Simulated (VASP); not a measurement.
A run of VASP 6.6.1:

INCAR

```
SYSTEM = CoSi2
PREC = Accurate ; ENCUT = 520
EDIFF = 1E-7 ; ISMEAR = 0
SIGMA = 0.05 ; LREAL = .False.
LASPH = .True. ; NELM = 150
ALGO = Normal ; ISIF = 2
LWAVE = .False. ; LCHARG = .True.
ISPIN = 2 ; MAGMOM = 0.05 0 0
LORBIT = 11 ; LMAXMIX = 4
GGA = PE ; LELF = .True.
LVHAR = .True. ; NBANDS = 20
```

Contents of KPOINTS:

```
Automatic mesh
0
Gamma
  6 6 6
  0 0 0
```

POSCAR

```
CoSi2
1.0
    0.0000000000      2.6815659163      2.6815659163
    2.6815659163      0.0000000000      2.6815659163
    2.6815659163      2.6815659163      0.0000000000
Co Si
1 2
Direct
    0.0000000000      0.0000000000      0.0000000000
    0.2500000000      0.2500000000      0.2500000000
    0.7500000000      0.7500000000      0.7500000000
```

Potentials or basis: VASP PAW PBE potentials, release 64 (Co, Si).

Launch:

```console
$ cat potpaw_PBE.64/Co/POTCAR potpaw_PBE.64/Si/POTCAR > POTCAR
$ mpirun -np 1 vasp_std > vasp.out
```

Hardware: 1 thread of AMD EPYC 9R45 96-Core Processor (Zen 5), on a shared host.

Task: Estimate the wall time of this run.

Result: Run time: 18 s on 1 thread of AMD EPYC 9R45 96-Core Processor (Zen 5), on a shared host, peak memory 0.15 GiB. Counts: scf iterations 16, k points 16.
